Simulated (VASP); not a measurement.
The system is MoS2.

```
CELL_PARAMETERS angstrom
3.12233 0.00000 0.00000
-1.56116 2.70402 0.00000
0.00000 0.00000 12.08270
ATOMIC_POSITIONS crystal
Mo 0.66567 0.33433 0.25000
Mo 0.33433 0.66567 0.75000
S 0.66668 0.33353 0.61927
S 0.33332 0.66647 0.38073
S 0.66647 0.33332 0.88073
S 0.33353 0.66668 0.11927
```

Base run:

| Property | Result |
| --- | --- |
| Program | VASP 6.6.1 |
| Functional | r2SCAN |
| Potentials or basis | VASP PAW PBE potentials, release 64 (Mo_sv, S) |
| Cutoff | 550 eV |
| k mesh | 3 × 3 × 1, shifted |
| Occupations | fermi-dirac, width 0.01 eV |
| Spin | no spin polarisation |

Its results: band gap on the k mesh 1.80 eV (least direct gap 2.47 eV); pressure 4.6 GPa; largest force 0.221 eV/Å.

Task: The run is repeated on the same cell with these changes: functional from r2SCAN to PBE; cutoff from 550 eV to 500 eV; occupations from fermi-dirac, width 0.01 eV to gaussian, width 0.01 eV. What comes out?

Result: Band gap on the k mesh 1.67 eV (least direct gap 2.32 eV); pressure 5.4 GPa; largest force 0.118 eV/Å.

Caveats: the cell stands under pressure; a shifted mesh leaves out Γ, where band edges can lie; the PAW data sets were made with another functional, which shifts forces and pressure a little (at least some runs).

A k mesh can miss the band edges.

Wall time of the runs with 6 atoms in the input: PBE single point, 2.1 min; r2SCAN single point, 6 min. They ran on one MPI rank of Intel Xeon 8481C. Launch command: `mpirun -np 1 vasp_std > vasp.out`. Each time covers all that its run computed. The hosts were shared with other jobs, which can slow a run.
